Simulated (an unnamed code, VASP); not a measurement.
## Two plane-wave programs on AlBP2

```xyz
4
Lattice="3.4921 0.0000 0.0000 0.0000 3.4921 0.0000 0.0000 0.0000 5.2136" Properties=species:S:1:pos:R:3 pbc="T T T"
B     0.0000    0.0000    0.0000
P     0.0000    1.7461    1.0903
P     1.7461    0.0000    4.1232
Al    1.7461    1.7461    2.6068
```

Alike in both runs: task single point; functional PBE0; k mesh 6 × 6 × 4; no spin polarisation.

|  | VASP | unnamed code |
| --- | --- | --- |
| version | VASP 6.6.1 | unnamed code |
| potentials or method | VASP PAW PBE potentials, release 64 (B, P, Al) | plane waves, PAW |
| plane-wave cutoff (eV) | 520 | 420 |
| occupations | gaussian, width 0.01 eV | fixed |
| valence electrons in the cell | 16 | 16 |

The unnamed code gave:

```
gap on the k mesh at the Fermi level (eV) : 2.19
pressure (GPa)                            : -0.9
rms of the force components (eV/Å)        : 0.039
```

Which values does VASP return?

gap on the k mesh at the Fermi level (eV): 2.20; pressure (GPa): -1.2; rms of the force components (eV/Å): 0.037.

The unnamed code's warnings: stress exchange threshold loose, stress scf threshold loose.

Time and hardware:

- unnamed code: 71 s of wall time on 2 threads of an Arm Neoverse V1, started by `dft run input.yaml --threads 2 --pin off --max-ram 2211MiB --backend cpu --events-out ev --progress --plain --runs-dir out`.

Each time is that of a single run on a shared host, so it is rough. A time includes anything else that the run computed. The unnamed code was a development build. These times show the scale of the cost.
